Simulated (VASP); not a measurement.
# AlGaAs2 (P1) in VASP: single point with r2SCAN

Aim: the single point of AlGaAs2 with r2SCAN.

Program: VASP 6.6.1. These are calculated values, not measurements. Logs are shortened: lines on timing, memory, paths and dates and some standing lists are left out, and cuts for length are marked.

### 1 The cell of the first run

The typed cell holds 4 atoms: a = 6.948 Å, b = 6.948 Å, c = 6.948 Å, α = 33.56°, β = 33.56°, γ = 33.56°.

### 2 Single point, r2SCAN (atoms moved at random)

Contents of POSCAR:

```
AlGaAs2
1.0
    2.0059055871      1.1581101306      6.5502503557
   -2.0059055871      1.1581101306      6.5502503557
    0.0000000000     -2.3162202613      6.5502503557
Al Ga As
1 1 2
Direct
    1.0025655498      1.0008084739      0.9953234825
    0.4959298972      0.4991383901      0.5055851165
    0.1231285988      0.1251829321      0.1257972531
    0.6283769543      0.6248712041      0.6232951480
```

Contents of INCAR.step1:

```
PREC = Accurate
ENCUT = 550
ISMEAR = 0
SIGMA = 0.05
LREAL = F
LASPH = T
NELM = 120
NBANDS = 21
GGA = PE
ALGO = Normal
EDIFF = 1E-5
LWAVE = T
LCHARG = F
GGA_COMPAT = F
```

Contents of INCAR.step2:

```
PREC = Accurate
ENCUT = 550
EDIFF = 1E-6
ISMEAR = 0
SIGMA = 0.05
LREAL = F
LASPH = T
NELM = 120
ALGO = Normal
ISIF = 2
LWAVE = F
LCHARG = F
METAGGA = R2SCAN
LMIXTAU = T
NBANDS = 21
ISTART = 1
GGA_COMPAT = F
```

Contents of KPOINTS:

```
regular mesh
0
Gamma
  6 6 6
```

Potentials or basis: VASP PAW PBE potentials, release 64 (Al, Ga_d, As).

On the command line:

```
$ cat potpaw_PBE.64/Al/POTCAR potpaw_PBE.64/Ga_d/POTCAR potpaw_PBE.64/As/POTCAR > POTCAR
$ cp INCAR.step1 INCAR
$ mpirun -np 1 vasp_std > vasp.out
$ cp INCAR.step2 INCAR
$ mpirun -np 1 vasp_std > vasp.out
```

OUTCAR:

```text
PREC = Accurate
   ENCUT = 550
   EDIFF = 1E-6
   ISMEAR = 0
   LREAL = F
   LASPH = T
   NELM = 120
   ISIF = 2
   METAGGA = R2SCAN
   ISTART = 1

 ion  position               nearest neighbor table
   1  0.003  0.001  0.995-   4 2.44   4 2.45   4 2.46   3 2.46
   2  0.496  0.499  0.506-   3 2.45   4 2.46   3 2.47   3 2.47
   3  0.123  0.125  0.126-   2 2.45   1 2.46   2 2.47   2 2.47
   4  0.628  0.625  0.623-   1 2.44   1 2.45   1 2.46   2 2.46

  LATTYP: Found a trigonal (rhomboedric) cell.
 ALAT       =     6.9477086886
 COS(alpha) =     0.8332876511

  Lattice vectors:

 A1 = (   2.0059055871,   1.1581101306,   6.5502503557)
 A2 = (  -2.0059055871,   1.1581101306,   6.5502503557)
 A3 = (   0.0000000000,  -2.3162202613,   6.5502503557)

Analysis of symmetry for initial positions (statically):
=====================================================================
 Subroutine PRICEL returns:
 Original cell was already a primitive cell.

 Routine SETGRP: Setting up the symmetry group for a
 trigonal (rhombohedral) supercell.

 Subroutine GETGRP returns: Found  1 space group operations
 (whereof  1 operations were pure point group operations)
 out of a pool of 12 trial point group operations.

The static configuration has the point symmetry C_1 .

Analysis of symmetry for dynamics (positions and initial velocities):
=====================================================================
 Subroutine PRICEL returns:
 Original cell was already a primitive cell.

 Routine SETGRP: Setting up the symmetry group for a
 trigonal (rhombohedral) supercell.

 Subroutine GETGRP returns: Found  1 space group operations
 (whereof  1 operations were pure point group operations)
 out of a pool of 12 trial point group operations.

The dynamic configuration has the point symmetry C_1 .

 Subroutine INISYM returns: Found  1 space group operations
 (whereof  1 operations are pure point group operations),
 and found     1 'primitive' translations

----------------------------------------------------------------------------------------

                                     Primitive cell

  volume of cell :      91.2997

  direct lattice vectors                    reciprocal lattice vectors
     2.005905587  1.158110131  6.550250356     0.249263975  0.143912623  0.050888640
    -2.005905587  1.158110131  6.550250356    -0.249263975  0.143912623  0.050888640
     0.000000000 -2.316220261  6.550250356     0.000000000 -0.287825246  0.050888640

  length of vectors
     6.947708689  6.947708689  6.947708689     0.292289285  0.292289285  0.292289285

  position of ions in fractional coordinates (direct lattice)
     0.002565550  0.000808474  0.995323482
     0.495929897  0.499138390  0.505585117
     0.123128599  0.125182932  0.125797253
     0.628376954  0.624871204  0.623295148

  ion indices of the primitive-cell ions
   primitive index   ion index
                 1           1
                 2           2
                 3           3
                 4           4

----------------------------------------------------------------------------------------

 KPOINTS: regular mesh

Automatic generation of k-mesh.
 Grid dimensions read from file:
 generate k-points for:    6    6    6

 Generating k-lattice:

  Cartesian coordinates                     Fractional coordinates (reciprocal lattice)
     0.041543996  0.023985437  0.008481440     0.166666667 -0.000000000 -0.000000000
    -0.041543996  0.023985437  0.008481440    -0.000000000  0.166666667 -0.000000000
     0.000000000 -0.047970874  0.008481440     0.000000000  0.000000000  0.166666667

  Length of vectors
     0.048714881  0.048714881  0.048714881

  Shift w.r.t. Gamma in fractional coordinates (k-lattice)
     0.000000000  0.000000000  0.000000000

 Subroutine IBZKPT returns following result:
 ===========================================

 Found    112 irreducible k-points:

 Following reciprocal coordinates:
            Coordinates               Weight
  0.000000  0.000000  0.000000      1.000000
  0.166667  0.000000  0.000000      2.000000
  0.000000  0.166667  0.000000      2.000000
 -0.000000 -0.000000  0.166667      2.000000
  0.333333  0.000000  0.000000      2.000000
  0.000000  0.333333  0.000000      2.000000
[... 16 lines left out ...]
 -0.166667  0.500000 -0.000000      2.000000
  0.166667 -0.000000  0.500000      2.000000
 [... further k-points ...]
   k-points           NKPTS =    112   k-points in BZ     NKDIM =    112   number of bands    NBANDS=     21
   number of dos      NEDOS =    301   number of ions     NIONS =      4
   total plane-waves  NPLWV = 157464
   dimension x,y,z NGX =    54 NGY =   54 NGZ =   54
   dimension x,y,z NGXF=   108 NGYF=  108 NGZF=  108
   ions per type =               1   1   2
   NGX,Y,Z   is equivalent  to a cutoff of  12.92, 12.92, 12.92 a.u.
   NGXF,Y,Z  is equivalent  to a cutoff of  25.84, 25.84, 25.84 a.u.
 SYSTEM =  unknown system
   PREC   = accura    normal or accurate (medium, high low for compatibility)
   ISTART =      1    job   : 0-new  1-cont  2-samecut
   ICHARG =      0    charge: 1-file 2-atom 10-const
   ISPIN  =      1    spin polarized calculation?
   LNONCOLLINEAR =      F non collinear calculations
   LSORBIT =      F    spin-orbit coupling
   LASPH  =      T    aspherical Exc in radial PAW
   ENCUT  =  550.0 eV  40.42 Ry    6.36 a.u.  13.29 13.29 13.29*2*pi/ulx,y,z
   NELM   =    120;   NELMIN=  2; NELMDL=  0     # of ELM steps
   EDIFF  = 0.1E-05   stopping-criterion for ELM
   LREAL  =      F    real-space projection
   EDIFFG = 0.1E-04   stopping-criterion for IOM
   NSW    =      0    number of steps for IOM
   IBRION =     -1    ionic relax: 0-MD 1-quasi-New 2-CG
   NFREE  =      0    steps in history (QN), initial steepest desc. (CG)
   ISIF   =      2    stress and relaxation
   ISYM   =      2    0-nonsym 1-usesym 2-fastsym
   POTIM  = 0.5000    time-step for ionic-motion
   TEBEG  =    0.0;   TEEND  =   0.0 temperature during run
   PSTRESS=    0.0 pullay stress
   NELECT =      26.0000    total number of electrons
   NUPDOWN=      -1.0000    fix difference up-down
   EMIN   =  10.00;   EMAX   =-10.00  energy-range for DOS
   EFERMI =   0.00;   METHOD = LEGACY
   ISMEAR =     0;   SIGMA  =   0.05  broadening in eV -4-tet -1-fermi 0-gaus
   EFERMI_NEDOS =   21; number of points for ismear=-14 and -15
   IALGO  =     38    algorithm
   IMIX   =      4    mixing-type and parameters
     AMIX     =   0.40;   BMIX     =  1.00
     AMIX_MAG =   1.60;   BMIX_MAG =  1.00
  volume/ion in A,a.u.               =      22.82       154.03
  Fermi-wavevector in a.u.,A,eV,Ry     =   1.077067  2.035362 15.783760  1.160074
  Thomas-Fermi vector in A             =   2.212969
   LORBIT       =      0    0 simple, 1 ext, 2 COOP (PROOUT), +10 PAW based schemes
   METAGGA = R2SCAN    functional components
   LHFCALC =     F    Hartree Fock is set to
   AEXX    =    0.0000 exact exchange contribution
   IVDW    =     0    specifies the selected vdW correction
   LEPSILON=     F    determine dielectric tensor
   LRPA    =     F    only Hartree local field effects (RPA)
 non-spin polarized calculation
 Gauss-broadening in eV      SIGMA  =   0.05
  energy-cutoff  :      550.00
  volume of cell :       91.30
 maximum number of plane-waves:      2713
 NGX is ok and might be reduce to    54
   NGX = 27   NGY = 27   NGZ = 27

 number of electron      26.0000001 magnetization

 Free energy of the ion-electron system (eV)
  ---------------------------------------------------
  ext. energy  EPLUGINS =         0.00000000
  ---------------------------------------------------
  free energy    TOTEN  =       -49.72430327 eV

  energy without entropy =      -49.72430327  energy(sigma->0) =      -49.72430327

 E-fermi :   3.8519     XC(G=0):  -9.8137

 val. band max:        3.6291378314   @ k =   0.0000   0.0000   0.0000
 cond. band min:       4.9413237518   @ k =   0.0000   0.0000   0.0000
 fundamental gap:      1.3121859204
 Fermi energy:         3.8519409384

 k-point     1 :       0.0000    0.0000    0.0000
  band No.  band energies     occupation
      1     -11.4418      2.00000
      2     -11.3894      2.00000
      3     -11.3875      2.00000
      4     -11.3159      2.00000
      5     -11.3151      2.00000
      6      -9.1195      2.00000
[... 13 lines left out ...]
     20       8.6368      0.00000
     21      11.9254      0.00000

 k-point     2 :       0.1667    0.0000    0.0000
  band No.  band energies     occupation
      1     -11.4443      2.00000
      2     -11.3950      2.00000
      3     -11.3820      2.00000
      4     -11.3191      2.00000
      5     -11.3143      2.00000
      6      -8.8358      2.00000
[... 13 lines left out ...]
     20       9.5739      0.00000
     21      11.8171      0.00000

 k-point     3 :       0.0000    0.1667    0.0000
  band No.  band energies     occupation
      1     -11.4443      2.00000
      2     -11.3948      2.00000
      3     -11.3820      2.00000
      4     -11.3192      2.00000
      5     -11.3143      2.00000
      6      -8.8357      2.00000
[... 13 lines left out ...]
     20       9.5616      0.00000
     21      11.8222      0.00000
[... 457 lines left out ...]
 k-point    23 :      -0.1667    0.5000   -0.0000
  band No.  band energies     occupation
      1     -11.4678      2.00000
      2     -11.3932      2.00000
      3     -11.3670      2.00000
      4     -11.3252      2.00000
      5     -11.3114      2.00000
      6      -7.4220      2.00000
[... 13 lines left out ...]
     20      11.5183      0.00000
     21      11.9381      0.00000

 k-point    24 :       0.1667   -0.0000    0.5000
  band No.  band energies     occupation
      1     -11.4681      2.00000
      2     -11.3932      2.00000
      3     -11.3662      2.00000
      4     -11.3248      2.00000
      5     -11.3118      2.00000
      6      -7.4219      2.00000
[... 13 lines left out ...]
     20      11.5220      0.00000
     21      11.9302      0.00000

 [... further k-points ...]

------------------------ aborting loop because EDIFF is reached ----------------------------------------

  FORCE on cell =-STRESS in cart. coord.  units (eV):
  Direction    XX          YY          ZZ          XY          YZ          ZX
  --------------------------------------------------------------------------------------
  -------------------------------------------------------------------------------------
  Total        0.0304524      0.0977971     -0.0758320     -0.0354083      0.0289891      0.0231221
  in kB        0.5343954      1.7161974     -1.3307413     -0.6213632      0.5087169      0.4057590
  external PRESSURE =       0.3066172 kB  Pullay stress =       0.0000000 kB

 VOLUME and BASIS-vectors are now :
 -----------------------------------------------------------------------------
  energy-cutoff  :      550.00
  volume of cell :       91.30
      direct lattice vectors                 reciprocal lattice vectors
     2.005905587  1.158110131  6.550250356     0.249263975  0.143912623  0.050888640
    -2.005905587  1.158110131  6.550250356    -0.249263975  0.143912623  0.050888640
     0.000000000 -2.316220261  6.550250356     0.000000000 -0.287825246  0.050888640

 POSITION                                       TOTAL-FORCE (eV/Angst)
 -----------------------------------------------------------------------------------
      0.00352     -2.30148      6.54172         0.030225     -0.069446      0.032423
     -0.00644     -0.01865      9.82966         0.023690      0.134610      0.014006
     -0.00412     -0.00380      2.45051        -0.012081     -0.114499      0.014006
      0.00703      0.00771     12.29183        -0.041834      0.049334     -0.060436
 -----------------------------------------------------------------------------------
    total drift:                               -0.000031      0.000111      0.011201

  FREE ENERGIE OF THE ION-ELECTRON SYSTEM (eV)
  ---------------------------------------------------
  free  energy   TOTEN  =       -49.7243032719 eV

  energy  without entropy=      -49.7243032719  energy(sigma->0) =      -49.72430327
```

Run time: 52 min. Hardware: 1 thread of Oxide Virtual Turin-like, shared host; peak memory 0.57 GiB.

Results:

* Free energy: -49.7243 eV
* Pressure: 0.0 GPa
* Largest force: 0.137 eV/Å
* Band gap on the k mesh: 1.31 eV

Forces on the atoms (eV/Å):
```
Al   0.030 -0.069  0.032
Ga   0.024  0.135  0.014
As  -0.012 -0.114  0.014
As  -0.042  0.049 -0.060
```

Stress tensor (GPa, compression positive):
```
 0.05 -0.06  0.04
-0.06  0.17  0.05
 0.04  0.05 -0.13
```

Levels at points of the mesh, in eV from the valence-band top:
```
           k point  band 11  band 12  band 13  band 14  band 15  band 16
(0.00, 0.00, 0.00)    -0.05    -0.03     0.00     1.31     2.42     4.31
(0.50, 0.00, 0.00)    -2.95    -1.96    -1.86     2.60     2.79     5.26
(0.00, 0.50, 0.00)    -2.94    -1.95    -1.85     2.61     2.79     5.24
(0.00, 0.00, 0.50)    -2.95    -1.97    -1.83     2.61     2.82     5.21
(0.50, 0.50, 0.00)    -2.51    -1.05    -1.03     1.60     1.81     2.56
(0.50, 0.00, 0.50)    -2.51    -1.05    -1.02     1.61     1.78     2.57
(0.00, 0.50, 0.50)    -2.51    -1.05    -1.03     1.62     1.78     2.57
(0.50, 0.50, 0.50)    -0.78    -0.50    -0.42     2.01     2.80     4.98
```

Caveat: the cell differs from its parent crystal (atoms moved at random); the PAW data sets were made with another functional, which shifts forces and pressure a little.
